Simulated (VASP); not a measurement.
BiTe, 2 atoms in the cell. The structure is trigonal, space group R3m (No. 160). The conventional cell has a = 4.845 Å, b = 4.845 Å, c = 9.952 Å, α = 90.00°, β = 90.00°, γ = 120.00°. Within 4.1 Å of Bi (site symmetry 3m) lie 6 Te at 3.11 to 3.42 Å. Within 4.1 Å of Te (site symmetry 3m) lie 6 Bi at 3.11 to 3.42 Å.  This cell differs from its parent crystal: atom 2 (Te) moved by (+0.000, -0.300) A along [1 1 0] and z.

```yaml
Program: VASP 6.6.1
Task: single point
Functional: PBEsol
Potentials_or_basis: VASP PAW PBE potentials, release 64 (Bi_d, Te)
Cutoff: 500 eV
k_mesh: 12 × 12 × 12
Occupations: gaussian, width 0.15 eV
Spin: no spin polarisation
Dipole_correction: no
Further_INCAR_settings: ALGO = Normal; EDIFF = 1e-06; NBANDS = 18
```

Potentials or basis: VASP PAW PBE potentials, release 64 (Bi_d, Te).

Command:

```bash
$ cat potpaw_PBE.64/Bi_d/POTCAR potpaw_PBE.64/Te/POTCAR > POTCAR
$ mpirun -np 1 vasp_std > vasp.out
```

Hardware: 1 thread of Intel Xeon 8481C, with other jobs on the host.

**Question.** Estimate the wall time of this run.

**Answer.** Wall time 110 s on 1 thread of Intel Xeon 8481C, with other jobs on the host, peak memory 0.34 GiB. Counts: scf iterations 12, k points 189.
